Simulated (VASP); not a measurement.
# SbAu (zincblende type) (F-43m) in VASP: further runs

SbAu (zincblende type) is run at these levels: r2SCAN, PBE, PBEsol; tasks: single point, relaxation of cell and atoms.

Program: VASP 6.6.1. These are calculated values, not measurements. Logs are shortened: lines on timing, memory, paths and dates and some standing lists are left out, and cuts for length are marked.

## (1) The cell of the first run

The structure is cubic, space group F-43m (No. 216). The conventional cell has a = 6.222 Å, b = 6.222 Å, c = 6.222 Å, α = 90.00°, β = 90.00°, γ = 90.00°. Within 3.6 Å of Au (site symmetry -43m) lie 4 Sb at 2.69 Å. Sb (site symmetry -43m) has 4 Au at 2.69 Å within 3.6 Å.

## (2) Single point, r2SCAN

POSCAR

```
SbAu
1.0
    0.0000000000      3.1108764887      3.1108764887
    3.1108764887      0.0000000000      3.1108764887
    3.1108764887      3.1108764887      0.0000000000
Au Sb
1 1
Direct
    0.0000000000      0.0000000000      0.0000000000
    0.2500000000      0.2500000000      0.2500000000
```

INCAR.step1

```
SYSTEM = SbAu
ALGO     = Normal         ! electronic algorithm
EDIFF    = 1E-5           ! SCF threshold, eV
ENCUT    = 550            ! plane-wave cutoff, eV
GGA      = PE             ! functional
GGA_COMPAT= .False.      
ISMEAR   = -1             ! smearing method
LASPH    = .True.         ! aspherical terms in the spheres
LCHARG   = .False.        ! write CHGCAR
LREAL    = .False.        ! projectors in reciprocal space
LWAVE    = .True.         ! write WAVECAR
NBANDS   = 15             ! bands
NELM     = 120            ! most SCF steps
PREC     = Accurate       ! precision mode
SIGMA    = 0.08           ! smearing width, eV
```

INCAR.step2

```
SYSTEM = SbAu
ALGO     = Normal         ! electronic algorithm
EDIFF    = 1E-6           ! SCF threshold, eV
ENCUT    = 550            ! plane-wave cutoff, eV
GGA_COMPAT= .False.      
ISIF     = 2              ! what is computed and relaxed
ISMEAR   = -1             ! smearing method
ISTART   = 1            
LASPH    = .True.         ! aspherical terms in the spheres
LCHARG   = .False.        ! write CHGCAR
LMIXTAU  = .True.       
LREAL    = .False.        ! projectors in reciprocal space
LWAVE    = .False.        ! write WAVECAR
METAGGA  = R2SCAN         ! meta-GGA
NBANDS   = 15             ! bands
NELM     = 120            ! most SCF steps
PREC     = Accurate       ! precision mode
SIGMA    = 0.08           ! smearing width, eV
```

KPOINTS

```
k-points
0
Gamma
  10 10 10
  0 0 0
```

Potentials or basis: VASP PAW PBE potentials, release 64 (Au, Sb).

Command:

```bash
$ cat potpaw_PBE.64/Au/POTCAR potpaw_PBE.64/Sb/POTCAR > POTCAR
$ cp INCAR.step1 INCAR
$ mpirun -np 1 vasp_std > vasp.out
$ cp INCAR.step2 INCAR
$ mpirun -np 1 vasp_std > vasp.out
```

OUTCAR:

```text
SYSTEM = SbAu
   EDIFF = 1E-6
   ENCUT = 550
   ISIF = 2
   ISMEAR = -1
   ISTART = 1
   LASPH = .True.
   LREAL = .False.
   METAGGA = R2SCAN
   NELM = 120
   PREC = Accurate

 ion  position               nearest neighbor table
   1  0.000  0.000  0.000-   2 2.69   2 2.69   2 2.69   2 2.69
   2  0.250  0.250  0.250-   1 2.69   1 2.69   1 2.69   1 2.69

  LATTYP: Found a face centered cubic cell.
 ALAT       =     6.2217529774

  Lattice vectors:

 A1 = (   0.0000000000,   3.1108764887,   3.1108764887)
 A2 = (   3.1108764887,   0.0000000000,   3.1108764887)
 A3 = (   3.1108764887,   3.1108764887,   0.0000000000)

Analysis of symmetry for initial positions (statically):
=====================================================================
 Subroutine PRICEL returns:
 Original cell was already a primitive cell.

 Routine SETGRP: Setting up the symmetry group for a
 face centered cubic supercell.

 Subroutine GETGRP returns: Found 24 space group operations
 (whereof 24 operations were pure point group operations)
 out of a pool of 48 trial point group operations.

The static configuration has the point symmetry T_d .

Analysis of symmetry for dynamics (positions and initial velocities):
=====================================================================
 Subroutine PRICEL returns:
 Original cell was already a primitive cell.

 Routine SETGRP: Setting up the symmetry group for a
 face centered cubic supercell.

 Subroutine GETGRP returns: Found 24 space group operations
 (whereof 24 operations were pure point group operations)
 out of a pool of 48 trial point group operations.

The dynamic configuration has the point symmetry T_d .

 Subroutine INISYM returns: Found 24 space group operations
 (whereof 24 operations are pure point group operations),
 and found     1 'primitive' translations

----------------------------------------------------------------------------------------

                                     Primitive cell

  volume of cell :      60.2113

  direct lattice vectors                    reciprocal lattice vectors
     0.000000000  3.110876489  3.110876489    -0.160726407  0.160726407  0.160726407
     3.110876489  0.000000000  3.110876489     0.160726407 -0.160726407  0.160726407
     3.110876489  3.110876489  0.000000000     0.160726407  0.160726407 -0.160726407

  length of vectors
     4.399443721  4.399443721  4.399443721     0.278386303  0.278386303  0.278386303

  position of ions in fractional coordinates (direct lattice)
     0.000000000  0.000000000  0.000000000
     0.250000000  0.250000000  0.250000000

[... 87 lines left out ...]
   NELECT =      16.0000    total number of electrons
   NUPDOWN=      -1.0000    fix difference up-down
   EMIN   =  10.00;   EMAX   =-10.00  energy-range for DOS
   EFERMI =   0.00;   METHOD = LEGACY
   ISMEAR =    -1;   SIGMA  =   0.08  broadening in eV -4-tet -1-fermi 0-gaus
   EFERMI_NEDOS =   21; number of points for ismear=-14 and -15
   IALGO  =     38    algorithm
   IMIX   =      4    mixing-type and parameters
     AMIX     =   0.40;   BMIX     =  1.00
     AMIX_MAG =   1.60;   BMIX_MAG =  1.00
  volume/ion in A,a.u.               =      30.11       203.16
  Fermi-wavevector in a.u.,A,eV,Ry     =   1.052500  1.988936 15.071936  1.107756
  Thomas-Fermi vector in A             =   2.187585
   LORBIT       =      0    0 simple, 1 ext, 2 COOP (PROOUT), +10 PAW based schemes
   METAGGA = R2SCAN    functional components
   LHFCALC =     F    Hartree Fock is set to
   AEXX    =    0.0000 exact exchange contribution
   IVDW    =     0    specifies the selected vdW correction
   LEPSILON=     F    determine dielectric tensor
   LRPA    =     F    only Hartree local field effects (RPA)
 non-spin polarized calculation
  energy-cutoff  :      550.00
  volume of cell :       60.21
 maximum number of plane-waves:      1807
 NGX is ok and might be reduce to    36

 number of electron      16.0000001 magnetization

 Free energy of the ion-electron system (eV)
  ---------------------------------------------------
  ext. energy  EPLUGINS =         0.00000000
  ---------------------------------------------------
  free energy    TOTEN  =       -76.01470386 eV

  energy without entropy =      -75.98604890  energy(sigma->0) =      -76.00037638

 E-fermi :   4.7611     XC(G=0):  -9.9078

 val. band max:        4.7480289447   @ k =   0.5000   0.3000   0.1000
 cond. band min:       4.8267498750   @ k =   0.3000   0.3000   0.0000
 fundamental gap:      0.0787209303
 Fermi energy:         4.7610837518

 k-point     1 :       0.0000    0.0000    0.0000
  band No.  band energies     occupation
      1      -6.2810      2.00000
      2      -0.6551      2.00000
      3      -0.6551      2.00000
      4      -0.6551      2.00000
      5       0.3636      2.00000
      6       0.3636      2.00000
      7       7.3295      0.00000
      8       7.5549      0.00000
      9       7.5549      0.00000
     10       7.5549      0.00000
     11      10.5006      0.00000
     12      10.5006      0.00000
     13      10.5006      0.00000
     14      12.7714      0.00000
[... 401 lines left out ...]
      2      -0.9299      2.00000
      3      -0.1749      2.00000
      4      -0.1747      2.00000
      5       0.3487      2.00000
      6       0.4566      2.00000
      7       2.3935      2.00000
      8       4.2556      1.99640
      9       4.4936      1.93179
     10       8.8137      0.00000
     11       9.6949      0.00000
     12      13.5612      0.00000
     13      14.3212      0.00000
     14      15.7513      0.00000
     15      16.8020      0.00000

 [... further k-points ...]

------------------------ aborting loop because EDIFF is reached ----------------------------------------

  FORCE on cell =-STRESS in cart. coord.  units (eV):
  Direction    XX          YY          ZZ          XY          YZ          ZX
  --------------------------------------------------------------------------------------
  -------------------------------------------------------------------------------------
  Total       -0.9177385     -0.9177385     -0.9177385      0.0000000      0.0000000      0.0000000
  in kB      -24.4203133    -24.4203133    -24.4203133      0.0000000      0.0000000      0.0000000
  external PRESSURE =     -24.4203133 kB  Pullay stress =       0.0000000 kB

 VOLUME and BASIS-vectors are now :
 -----------------------------------------------------------------------------
  energy-cutoff  :      550.00
  volume of cell :       60.21
      direct lattice vectors                 reciprocal lattice vectors
     0.000000000  3.110876489  3.110876489    -0.160726407  0.160726407  0.160726407
     3.110876489  0.000000000  3.110876489     0.160726407 -0.160726407  0.160726407
     3.110876489  3.110876489  0.000000000     0.160726407  0.160726407 -0.160726407

 POSITION                                       TOTAL-FORCE (eV/Angst)
 -----------------------------------------------------------------------------------
      0.00000      0.00000      0.00000         0.000000      0.000000      0.000000
      1.55544      1.55544      1.55544        -0.000000     -0.000000     -0.000000
 -----------------------------------------------------------------------------------
    total drift:                               -0.000000     -0.000000     -0.000000

  FREE ENERGIE OF THE ION-ELECTRON SYSTEM (eV)
  ---------------------------------------------------
  free  energy   TOTEN  =       -76.0147038645 eV

  energy  without entropy=      -75.9860488996  energy(sigma->0) =      -76.00037638
```

It took 3.2 min on 1 thread of Intel Xeon 8481C, shared host; peak memory 0.24 GiB.

What came out:

```yaml
Free_energy: -76.0147 eV
Pressure: -2.4 GPa
Band_gap_on_the_k_mesh: zero (bands 8 and 9 overlap by 3.83 eV)
```

Caveat: the PAW data sets were made with another functional, which shifts forces and pressure a little; spin-orbit coupling is left out, which moves the levels of the heavy elements.

## (3) Single point, r2SCAN

POSCAR is that of step 2.

INCAR.step1

```
PREC = Accurate
ENCUT = 550
ISMEAR = -1
SIGMA = 0.08
LREAL = False
LASPH = True
NELM = 120
NBANDS = 15
GGA = PE
ALGO = Normal
EDIFF = 1E-5
LWAVE = True
LCHARG = False
GGA_COMPAT = False
```

INCAR.step2

```
PREC = Accurate
ENCUT = 550
EDIFF = 1E-6
ISMEAR = -1
SIGMA = 0.08
LREAL = False
LASPH = True
NELM = 120
ALGO = Normal
ISIF = 2
LWAVE = False
LCHARG = True
METAGGA = R2SCAN
LMIXTAU = True
LELF = True
LVHAR = True
NBANDS = 15
ISTART = 1
GGA_COMPAT = False
```

KPOINTS

```
Automatic mesh
0
Gamma
  10 10 10
```

Potentials or basis: VASP PAW PBE potentials, release 64 (Au, Sb).

Command:

```bash
$ cat potpaw_PBE.64/Au/POTCAR potpaw_PBE.64/Sb/POTCAR > POTCAR
$ cp INCAR.step1 INCAR
$ mpirun -np 1 vasp_std > vasp.out
$ cp INCAR.step2 INCAR
$ mpirun -np 1 vasp_std > vasp.out
```

It took 2.1 min on 1 thread of Intel Xeon 8481C, shared host; peak memory 0.24 GiB.

It converged, with:

```yaml
Free_energy: -76.0147 eV
Pressure: -2.4 GPa
Band_gap_on_the_k_mesh: zero (bands 8 and 9 overlap by 3.83 eV)
```

Levels at points of the mesh, in eV from the Fermi level:
| k point | band 5 | band 6 | band 7 | band 8 | band 9 | band 10 | band 11 | band 12 |
| --- | --- | --- | --- | --- | --- | --- | --- | --- |
| (0.00, 0.00, 0.00) | -4.40 | -4.40 | 2.57 | 2.79 | 2.79 | 2.79 | 5.74 | 5.74 |
| (0.50, 0.00, 0.00) | -4.35 | -4.35 | -3.94 | 1.09 | 1.09 | 3.14 | 6.82 | 6.82 |
| (0.50, 0.50, 0.00) | -4.27 | -3.84 | -3.76 | -0.94 | -0.94 | 3.88 | 4.12 | 11.35 |

Caveat: the PAW data sets were made with another functional, which shifts forces and pressure a little; spin-orbit coupling is left out, which moves the levels of the heavy elements.

[end of part 1 of 2]

The gap in the log of VASP goes by the Fermi energy; the results here count the filled bands.